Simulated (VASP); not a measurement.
Here is a VASP 6.6.1 calculation.

Contents of INCAR:

```
SYSTEM = IrO
PREC     = Accurate       ! precision mode
ENCUT    = 600            ! plane-wave cutoff, eV
EDIFF    = 1E-6           ! SCF threshold, eV
ISMEAR   = 0              ! smearing method
SIGMA    = 0.1            ! smearing width, eV
LREAL    = .False.        ! projectors in reciprocal space
LASPH    = .True.         ! aspherical terms in the spheres
NELM     = 200            ! most SCF steps
ALGO     = Normal         ! electronic algorithm
ISIF     = 2              ! what is computed and relaxed
LWAVE    = .False.        ! write WAVECAR
LCHARG   = .False.        ! write CHGCAR
ISPIN    = 2              ! spin polarisation
MAGMOM   = 1 0            ! initial moments
LORBIT   = 11             ! projections on sites
LMAXMIX  = 4              ! l up to which the mixer works
GGA      = PS             ! functional
NBANDS   = 18             ! bands
GGA_COMPAT= .False.
```

File KPOINTS:

```
regular mesh
0
Gamma
  8 8 8
  0 0 0
```

The input POSCAR:

```
IrO
1.0
    2.5211083403      0.0000000000      0.0000000000
    0.0000000000      2.5211083403      0.0000000000
    0.0000000000      0.0000000000      2.5211083403
Ir O
1 1
Direct
    0.0000000000      0.0000000000      0.0000000000
    0.5000000000      0.5000000000      0.5000000000
```

Potentials or basis: VASP PAW PBE potentials, release 64 (Ir, O).

Run with:

```console
$ cat potpaw_PBE.64/Ir/POTCAR potpaw_PBE.64/O/POTCAR > POTCAR
$ mpirun -np 1 vasp_std > vasp.out
```

Task: Estimate the pressure.

Result: 163.6 GPa.

Task: Estimate the net moment.

Result: 0.00 μB per cell.

Caveat: the cell stands under pressure; the PAW data sets were made with another functional, which shifts forces and pressure a little.

Run time: the PBEsol single point behind this (2 atoms in its input) needed 28 s (wall time) on one MPI rank of Intel Xeon 8481C. The host was shared with other jobs.
